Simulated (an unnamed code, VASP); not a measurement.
# One calculation of YHSe, two programs

Contents of INCAR:

```
PREC     = Accurate       # precision mode
ENCUT    = 500            # plane-wave cutoff, eV
EDIFF    = 1E-6           # SCF threshold, eV
ISMEAR   = 0              # smearing method
SIGMA    = 0.01           # smearing width, eV
LREAL    = F              # projectors in reciprocal space
LASPH    = T              # aspherical terms in the spheres
NELM     = 120            # most SCF steps
ALGO     = Normal         # electronic algorithm
ISIF     = 2              # what is computed and relaxed
LWAVE    = F              # write WAVECAR
LCHARG   = F              # write CHGCAR
NBANDS   = 16             # bands
GGA_COMPAT= F
```

KPOINTS

```
regular mesh
0
Gamma
  4 4 3
```

POSCAR

```
YHSe
1.0
    3.8409310000      0.0000000000      0.0000000000
   -1.9204660000      3.3263440000      0.0000000000
    0.0000000000      0.0000000000      3.9155500000
Y H Se
1 1 1
Direct
    0.0000000000      0.0000000000      0.0000000000
    0.3633333333      0.6666666667      0.0000000000
    0.6666666667      0.3333333333      0.5000000000
```

Input for the unnamed code:

```yaml
crystal:
  lattice:
    - [3.840931, 0.0, 0.0]
    - [-1.920466, 3.326344, 0.0]
    - [0.0, 0.0, 3.91555]
  atoms:
    - { symbol: "Y", position: [0.0, 0.0, 0.0] }
    - { symbol: H, position: [0.3633333333333333, 0.6666666666666666, 0.0] }
    - { symbol: Se, position: [0.6666666666666666, 0.3333333333333333, 0.5] }
basis:
  ecutwfc: 470.0
kpoints:
  mp_grid:
    grid: [4, 4, 3]
hamiltonian:
  xc: lda
scf:
  occupations:
    method: fixed
output:
  forces: true
```

Alike in both runs: task single point; functional LDA; k mesh 4 × 4 × 3; no spin polarisation.

```csv
,VASP,unnamed code
version,VASP 6.6.1,unnamed code
potentials or method,"VASP PAW LDA potentials, release 64 (Y_sv, H, Se), cutoff 500 eV","plane waves, PAW"
occupations,"gaussian, width 0.01 eV",fixed
valence electrons in the cell,18,28
```

```tsv
	VASP	unnamed code	unnamed code less VASP
rms of the force components (eV/Å)	0.200	0.199	-0.0010
```

LDA's correlation is that of Perdew and Zunger in VASP and of Perdew and Wang (1992) in the unnamed code. Atom by atom the forces differ by 0.001 eV/Å (rms over components). VASP's potentials hold 18 valence electrons a cell and the unnamed code's 28, so a difference there can come from the potentials and not from the codes.

The k mesh is coarse, so the values compare programs but aren't converged.

How long it took:

|  | unnamed code | VASP |
| --- | --- | --- |
| wall time | 1.2 s | not given |
| run on | 1 thread | 1 core |
| processor | Arm Neoverse V2 | AMD EPYC 9R45 (Zen 5) |
| launch command | not recorded | `mpirun -np 1 vasp_std > vasp.out` |

Each run was timed once on a shared host, so it is rough. A time includes anything else that the run computed. The unnamed code was a development build.
